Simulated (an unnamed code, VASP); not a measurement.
# Ga2Te2O in VASP and in the unnamed code

```xyz
5
Lattice="4.7849 0.0000 0.0000 -2.3925 4.1439 0.0000 0.0000 0.0000 7.3642" Properties=species:S:1:pos:R:3 pbc="T T T"
Ga    0.0000    2.7626    3.6821
Ga    2.3925    1.3813    3.6821
Te    0.0000    0.0000    2.0321
Te    0.0000    0.0000    5.3322
O     0.0000    0.0000    0.0000
```

Alike in both runs: functional PBE; k mesh 12 × 12 × 6; occupations gaussian, width 0.1 eV; no spin polarisation.

The unnamed code relaxed the structure, and its values are those at the end. VASP's run is a single point on that final structure, the one shown.

```csv
,VASP,unnamed code
version,VASP 6.6.1,unnamed code
potentials or method,"VASP PAW PBE potentials, release 64 (Ga_d, Te, O)","scalar-relativistic, plane waves, PAW"
plane-wave cutoff (eV),520,420
valence electrons in the cell,44,64
```

```tsv
	VASP	unnamed code	unnamed code less VASP
gap on the k mesh at the Fermi level (eV)	none	none	-
pressure (GPa)	-0.1	0.0	+0.06
rms of the force components (eV/Å)	0.011	0.001	-0.0105
```

A gap of «none» marks a metal or a gap that the smearing closes. The functional is the same, so the differences come from potentials, cutoffs and numerics. VASP's potentials hold 44 valence electrons a cell and the unnamed code's 64, so a difference there can come from the potentials and not from the codes.

Spin-orbit coupling is off throughout.

Cost of the runs:

|  | VASP | unnamed code |
| --- | --- | --- |
| wall time | not given | 188 s |
| run on | 1 core | 1 thread |
| processor | virtual AMD Turin | Arm Neoverse V1 |
| launch command | `mpirun -np 1 vasp_std > vasp.out` | `dft run input.yaml --threads 1 --pin off --max-ram 2560MiB --backend cpu --events-out ev --progress --plain --runs-dir out` |

Each time is that of a single run on a host shared with other jobs, which can slow it. The unnamed code's time covers its whole relaxation, of 6 steps. The unnamed code was a development build.
